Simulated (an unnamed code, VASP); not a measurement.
AlBSb2: VASP beside the unnamed code

File INCAR:

```
PREC     = Accurate       # precision mode
ENCUT    = 560            # plane-wave cutoff, eV
EDIFF    = 1E-6           # SCF threshold, eV
ISMEAR   = -1             # smearing method
SIGMA    = 0.02           # smearing width, eV
LREAL    = False          # projectors in reciprocal space
LASPH    = True           # aspherical terms in the spheres
NELM     = 120            # most SCF steps
ALGO     = Normal         # electronic algorithm
ISIF     = 2              # what is computed and relaxed
LWAVE    = False          # write WAVECAR
LCHARG   = False          # write CHGCAR
GGA      = PE             # functional
NBANDS   = 26             # bands
GGA_COMPAT= False
```

KPOINTS

```
Automatic mesh
0
Gamma
  6 6 4
```

POSCAR

```
AlBSb2
1.0
    3.9453142567      0.0000000000      0.0000000000
    0.0000000000      3.9453142567      0.0000000000
    0.0000000000      0.0000000000      5.7942929234
B Sb Al
1 2 1
Direct
    0.0000000000      0.0000000000      0.0000000000
    0.0000000000      0.5000000000      0.2134788472
    0.5000000000      0.0000000000      0.7865211528
    0.5000000000      0.5000000000      0.5000000000
```

Input for the unnamed code:

```yaml
crystal:
  lattice:
    - [3.9453142567, 0.0, 0.0]
    - [0.0, 3.9453142567, 0.0]
    - [0.0, 0.0, 5.7942929234]
  atoms:
    - { symbol: B, position: [0.0, 0.0, 0.0] }
    - { symbol: Sb, position: [0.0, 0.5, 0.2134788472] }
    - { symbol: Al, position: [0.5, 0.5, 0.5] }
    - { symbol: Sb, position: [0.5, 0.0, 0.7865211528] }
kpoints:
  mp_grid: { grid: [6, 6, 4] }
hamiltonian:
  xc: pbe
scf:
  occupations: { method: fermi_dirac, width: 0.02 }
  n_extra_bands: 5
output:
  forces: true
  stress: true
  eigenvalues: true
```

Alike in both runs: task single point; functional PBE; k mesh 6 × 6 × 4; occupations fermi-dirac, width 0.02 eV; no spin polarisation.

|  | VASP | unnamed code |
| --- | --- | --- |
| version | VASP 6.6.1 | unnamed code |
| potentials or method | VASP PAW PBE potentials, release 64 (B, Sb_d_GW, Al) | plane waves, PAW |
| plane-wave cutoff (eV) | 560 | 420 |
| valence electrons in the cell | 36 | 36 |

```csv
,VASP,unnamed code,unnamed code less VASP
pressure (GPa),4.6,4.7,+0.08
rms of the force components (eV/Å),0.026,0.026,+0.0005
```

Neither program's run includes spin-orbit coupling.

Cost of the runs:

- unnamed code: 3.3 s of wall time on 2 threads of an Arm Neoverse V1, started by `dft run input.yaml --threads 2 --pin off --max-ram 2764MiB --backend cpu --events-out ev --progress --plain --runs-dir out`.

Each time is that of a single run on a host shared with other jobs, which can slow it. A time includes anything else that the run computed. The unnamed code was a development build. These times show the scale of the cost.
